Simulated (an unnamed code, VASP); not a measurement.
## Sb in VASP and in the unnamed code

File INCAR:

```
PREC = Accurate
ENCUT = 520
EDIFF = 1E-7
ISMEAR = -1
SIGMA = 0.1
LREAL = False
LASPH = True
NELM = 60
ALGO = Normal
ISIF = 2
LWAVE = False
LCHARG = False
NBANDS = 8
```

The input KPOINTS:

```
Automatic mesh
0
Gamma
  13 13 13
```

The input POSCAR:

```
Sb
1.0
    0.0000000000      2.4327149771      2.4327149771
    2.4327149771      0.0000000000      2.4327149771
    2.4327149771      2.4327149771      0.0000000000
Sb
1
Direct
    0.0000000000      0.0000000000      0.0000000000
```

Input for the unnamed code:

```yaml
crystal:
  lattice:
    - [0.0, 2.4327149771, 2.4327149771]
    - [2.4327149771, 0.0, 2.4327149771]
    - [2.4327149771, 2.4327149771, 0.0]
  atoms:
    - { symbol: Sb, position: [0.0, 0.0, 0.0] }
hamiltonian:
  xc: lda
  pseudopotentials:
    kind: paw
    paw:
      Sb: "pseudopotentials/Sb.paw"
basis:
  ecutwfc: 420
  fft_grid_basis: typed
kpoints:
  mp_grid: { grid: [13, 13, 13], shift: [0, 0, 0] }
magnetization:
  spin_polarized: false
scf:
  occupations: { method: fermi_dirac, width: 0.1 }
  lower_state_search: "off"
output:
  stress: true
  write_density: true
  write_potential: true
  elf: true
  volumetric_format: npy
```

Alike in both runs: task single point; functional LDA; k mesh 13 × 13 × 13; occupations fermi-dirac, width 0.1 eV; no spin polarisation.

```csv
,VASP,unnamed code
version,VASP 6.6.1,unnamed code
potentials or method,"VASP PAW LDA potentials, release 64 (Sb), cutoff 520 eV","plane waves (420 eV) with PAW, scalar-relativistic"
valence electrons in the cell,5,15
```

|  | VASP | unnamed code | unnamed code less VASP |
| --- | --- | --- | --- |
| pressure (GPa) | -6.0 | -6.0 | -0.01 |

LDA's correlation is that of Perdew and Zunger in VASP and of Perdew and Wang (1992) in the unnamed code. VASP's potentials hold 5 valence electrons a cell and the unnamed code's 15, so a difference there can come from the potentials and not from the codes.

Neither program's run includes spin-orbit coupling.
